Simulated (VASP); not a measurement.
# Al18H in VASP: further runs, part 2 of 2

VASP 6.6.1.

## 4. Single point, PBE

INCAR

```
ALGO     = Normal         # electronic algorithm
DIPOL    = 0.5 0.5 0.326
EDIFF    = 1E-6           # SCF threshold, eV
ENCUT    = 520            # plane-wave cutoff, eV
GGA      = PE             # functional
IDIPOL   = 3            
ISIF     = 2              # what is computed and relaxed
ISMEAR   = 0              # smearing method
LASPH    = T              # aspherical terms in the spheres
LCHARG   = F              # write CHGCAR
LDIPOL   = T            
LREAL    = Auto         
LWAVE    = F              # write WAVECAR
NBANDS   = 42             # bands
NELM     = 60             # most SCF steps
PREC     = Accurate       # precision mode
SIGMA    = 0.1            # smearing width, eV
```

KPOINTS

```
k-points
0
Gamma
  5 3 1
```

POSCAR

```
Al18H
1.0
    5.7070863110      0.0000000000      0.0000000000
   -1.4267715777      9.7014842373      0.0000000000
    0.0000000000      0.0000000000     20.2903703481
Al H
18 1
Direct
    0.2662216041      0.0648864163      0.1971378507
    0.7662216041      0.0648864163      0.1971378507
    0.3354806058      0.3419224231      0.2462112388
    0.8354806058      0.3419224231      0.2462112388
    0.1493324061      0.5973296244      0.2560259164
    0.6493324061      0.5973296244      0.2560259164
    0.4631842064      0.8527368258      0.2658405941
    0.9631842064      0.8527368258      0.2658405941
    0.0319772070      0.1277109165      0.3154271774
    0.5319772070      0.1277109165      0.3154271774
    0.0997917582      0.4042231291      0.3707799915
    0.5997917582      0.4042231291      0.3707799915
    0.4144000518      0.6596656508      0.3785021759
    0.9144000518      0.6596656508      0.3785021759
    0.2263076905      0.9110819252      0.3874246333
    0.7263076905      0.9110819252      0.3874246333
    0.2962427210      0.1814071991      0.4332286793
    0.7962427210      0.1814071991      0.4332286793
    0.5462427210      0.1814071991      0.4876008200
```

The run is started by

```sh
> cat potpaw_PBE.64/Al/POTCAR potpaw_PBE.64/H/POTCAR > POTCAR
> mpirun -np 1 vasp_std > vasp.out
```

Wall time 18 min (1 thread of Intel Xeon Platinum 8259CL at 2.50GHz (Skylake/Cascade Lake), shared host); peak memory 1.1 GiB.

The run converged. Its results:

| Property | Result |
| --- | --- |
| Free energy | -64.5476 eV |
| Largest force | 0.277 eV/Å |
| Band gap on the k mesh | zero (an odd number of electrons rules out a gap without spin polarisation) |

Forces on the atoms (eV/Å):
```
Al  -0.216  0.172 -0.013
Al   0.204  0.145 -0.012
Al  -0.016  0.057 -0.007
Al   0.028  0.045  0.002
Al  -0.041 -0.012  0.000
Al   0.034 -0.087  0.024
Al   0.012 -0.106 -0.056
Al  -0.005 -0.096 -0.135
Al  -0.014 -0.009 -0.153
Al   0.011  0.081  0.211
Al  -0.005 -0.121  0.053
Al   0.008  0.036 -0.144
Al  -0.006  0.034  0.000
Al  -0.013  0.012 -0.007
Al   0.029 -0.027  0.044
Al  -0.018 -0.011  0.073
Al  -0.168 -0.030  0.061
Al   0.191 -0.034  0.055
H   -0.014 -0.050  0.002
```

Levels at points of the mesh, in eV from the Fermi level:
| k point | band 24 | band 25 | band 26 | band 27 | band 28 | band 29 | band 30 | band 31 | band 32 | band 33 |
| --- | --- | --- | --- | --- | --- | --- | --- | --- | --- | --- |
| (0.00, 0.00, 0.00) | -1.16 | -1.06 | -1.02 | -0.66 | -0.57 | -0.39 | -0.29 | 0.52 | 1.20 | 1.52 |

## 5. Single point, PBE

INCAR

```
PREC = Accurate ; ENCUT = 520
EDIFF = 1E-6 ; ISMEAR = 0
SIGMA = 0.1 ; LREAL = Auto
LASPH = T ; NELM = 60
ALGO = Normal ; ISIF = 2
LWAVE = F ; LCHARG = F
LDIPOL = T ; IDIPOL = 3
DIPOL = 0.5 0.5 0.324 ; GGA = PE
NBANDS = 42
```

KPOINTS

```
regular mesh
0
Gamma
  5 3 1
```

POSCAR, as its differences from that of step 4:

```diff
@@ -26,2 +26,2 @@
     0.7962427210      0.1814071991      0.4332286793
-    0.5462427210      0.1814071991      0.4876008200
+    0.5462427210      0.6814071991      0.4508915865
```

Potentials or basis: VASP PAW PBE potentials, release 64 (Al, H).

The run is started by

```sh
> cat potpaw_PBE.64/Al/POTCAR potpaw_PBE.64/H/POTCAR > POTCAR
> mpirun -np 1 vasp_std > vasp.out
```

OUTCAR:

```text
PREC = Accurate
   ENCUT = 520
   EDIFF = 1E-6
   ISMEAR = 0
   LREAL = Auto
   LASPH = T
   NELM = 60
   ISIF = 2
   GGA = PE

 ion  position               nearest neighbor table
   1  0.266  0.065  0.197-   2 2.85   2 2.85   9 2.86  10 2.86   3 2.87   7 2.87   8 2.87
   2  0.766  0.065  0.197-   1 2.85   1 2.85  10 2.86   9 2.86   4 2.87   8 2.87   7 2.87
   3  0.335  0.342  0.246-   4 2.85   4 2.85   6 2.87   5 2.87   1 2.87   9 2.89  10 2.89  12 2.96
                            11 2.97
   4  0.835  0.342  0.246-   3 2.85   3 2.85   5 2.87   6 2.87   2 2.87  10 2.89   9 2.89  11 2.96
                            12 2.97
   5  0.149  0.597  0.256-   6 2.85   6 2.85   4 2.87   3 2.87   7 2.87   8 2.87  13 2.93  14 2.93
                            11 2.99
   6  0.649  0.597  0.256-   5 2.85   5 2.85   3 2.87   4 2.87   8 2.87   7 2.87  14 2.93  13 2.93
                            12 2.99
   7  0.463  0.853  0.266-  10 2.85   8 2.85   8 2.85   1 2.87   2 2.87   5 2.87   6 2.87  16 2.90
                            15 2.91  13 2.96
   8  0.963  0.853  0.266-   9 2.85   7 2.85   7 2.85   2 2.87   1 2.87   6 2.87   5 2.87  15 2.90
                            16 2.91  14 2.96
   9  0.032  0.128  0.315-  18 2.83  17 2.83   8 2.85  10 2.85  10 2.85   1 2.86   2 2.86   3 2.89
[... 568 lines left out ...]
 [bands above 39 left out]

------------------------ aborting loop because EDIFF is reached ----------------------------------------

 vacuum level on the upper side and lower side of the slab       (xc-potential included)         0.007        -0.111

  FORCE on cell =-STRESS in cart. coord.  units (eV):
  Direction    XX          YY          ZZ          XY          YZ          ZX
  --------------------------------------------------------------------------------------
  -------------------------------------------------------------------------------------
  Total      -11.2082303    -11.1284711     -0.6480207      0.5252089     -0.8329819     -0.0899502
  in kB      -15.9847200    -15.8709706     -0.9241806      0.7490314     -1.1879647     -0.1282832
  external PRESSURE =     -10.9266237 kB  Pullay stress =       0.0000000 kB

 VOLUME and BASIS-vectors are now :
 -----------------------------------------------------------------------------
  energy-cutoff  :      520.00
  volume of cell :     1123.42
      direct lattice vectors                 reciprocal lattice vectors
     5.707086311  0.000000000  0.000000000     0.175220760  0.025769253  0.000000000
    -1.426771578  9.701484237  0.000000000     0.000000000  0.103077011  0.000000000
     0.000000000  0.000000000 20.290370348     0.000000000  0.000000000  0.049284463

 POSITION                                       TOTAL-FORCE (eV/Angst)
 -----------------------------------------------------------------------------------
      1.42677      0.62949      4.00000        -0.065862      0.204733      0.028249
      4.28031      0.62949      4.00000         0.067165      0.196703      0.021662
      1.42677      3.31715      4.99572        -0.023215     -0.071805      0.027885
      4.28031      3.31715      4.99572         0.036569      0.083473      0.022997
      0.00000      5.79498      5.19486        -0.043460     -0.106799      0.024370
      2.85354      5.79498      5.19486         0.018371     -0.020927      0.225750
[... 11 lines left out ...]
      4.28540      1.75992      8.79037        -0.005887     -0.037916      0.026249
      2.14524      6.61066      9.14876        -0.032848     -0.019044     -0.008790
 -----------------------------------------------------------------------------------
    total drift:                               -0.011778     -0.028423     -0.014583

  FREE ENERGIE OF THE ION-ELECTRON SYSTEM (eV)
  ---------------------------------------------------
  free  energy   TOTEN  =       -64.1457468437 eV

  energy  without entropy=      -64.0983542552  energy(sigma->0) =      -64.12205055

 vacuum level on the upper side and lower side of the slab         3.350         3.229
```

OSZICAR:

```text
N       E                     dE             d eps       ncg     rms          rms(c)
DAV:   1     0.203064030927E+03    0.20306E+03   -0.15186E+04   672   0.878E+02
DAV:   2    -0.509235841449E+02   -0.25399E+03   -0.24444E+03   926   0.153E+02
DAV:   3    -0.665179218454E+02   -0.15594E+02   -0.15174E+02   832   0.380E+01
[... 18 lines left out ...]
DAV:  22    -0.641457283660E+02   -0.27759E-04   -0.12771E-06   646   0.288E-03    0.455E-04
DAV:  23    -0.641457428215E+02   -0.14455E-04   -0.97307E-07   590   0.225E-03    0.323E-04
DAV:  24    -0.641457452539E+02   -0.24324E-05   -0.10575E-07   552   0.108E-03    0.184E-04
DAV:  25    -0.641457465635E+02   -0.13096E-05   -0.88035E-08   478   0.814E-04    0.628E-05
DAV:  26    -0.641457468437E+02   -0.28020E-06   -0.19752E-08   462   0.510E-04
   1 F= -.64145747E+02 E0= -.64122051E+02  d E =-.473926E-01
```

stdout:

```text
POSCAR found type information on POSCAR AlH
 POSCAR found :  2 types and      19 ions
 scaLAPACK will be used
 LDA part: xc-table for (Slater+PW92), standard interpolation
 POSCAR, INCAR and KPOINTS ok, starting setup
 FFT: planning ... GRIDC
 FFT: planning ... GRID_SOFT
 FFT: planning ... GRID
 WAVECAR not read
 entering main loop
```

It took 19 min on 1 thread of Intel Xeon Platinum 8259CL at 2.50GHz (Skylake/Cascade Lake), shared host; peak memory 1.1 GiB.

Results:

```
Free energy            : -64.1457 eV
Largest force          : 0.307 eV/Å
Band gap on the k mesh : zero (an odd number of electrons rules out a gap without spin polarisation)
```

Forces in eV/Å, atoms in the order of the input:
```
Al  -0.066  0.205  0.028
Al   0.067  0.197  0.022
Al  -0.023 -0.072  0.028
Al   0.037  0.083  0.023
Al  -0.043 -0.107  0.024
Al   0.018 -0.021  0.226
Al  -0.038 -0.164  0.009
Al   0.066 -0.068 -0.120
Al   0.038 -0.022  0.010
Al  -0.034  0.119 -0.036
Al  -0.038 -0.030 -0.084
Al   0.073 -0.141 -0.107
Al  -0.263 -0.158  0.002
Al   0.239 -0.028 -0.030
Al  -0.153  0.035 -0.026
Al   0.146  0.244 -0.013
Al   0.013 -0.017  0.026
Al  -0.006 -0.038  0.026
H   -0.033 -0.019 -0.009
```

Levels at points of the mesh, in eV from the Fermi level:
```csv
k point,band 24,band 25,band 26,band 27,band 28,band 29,band 30,band 31,band 32,band 33
"(0.00, 0.00, 0.00)",-1.18,-1.09,-0.94,-0.82,-0.61,-0.25,-0.01,0.40,0.96,1.28
```

## 6. Summary

| cell | gap on the mesh (eV) | largest force (eV/Å) |
| --- | --- | --- |
| as given, atomic positions A | none | 0.26 |
| as given, atomic positions B | none | 0.30 |
| as given, atomic positions C | none | 0.28 |
| as given, atomic positions D | none | 0.31 |

Alike in all rows: task single point; level PBE; potentials or basis VASP PAW PBE potentials, release 64 (Al, H); no spin polarisation; k mesh 5 × 3 × 1; cutoff (eV) 520; smearing gaussian 0.1 eV.

Total energies depend on the potentials used, so only differences within one code and one set of settings carry meaning.
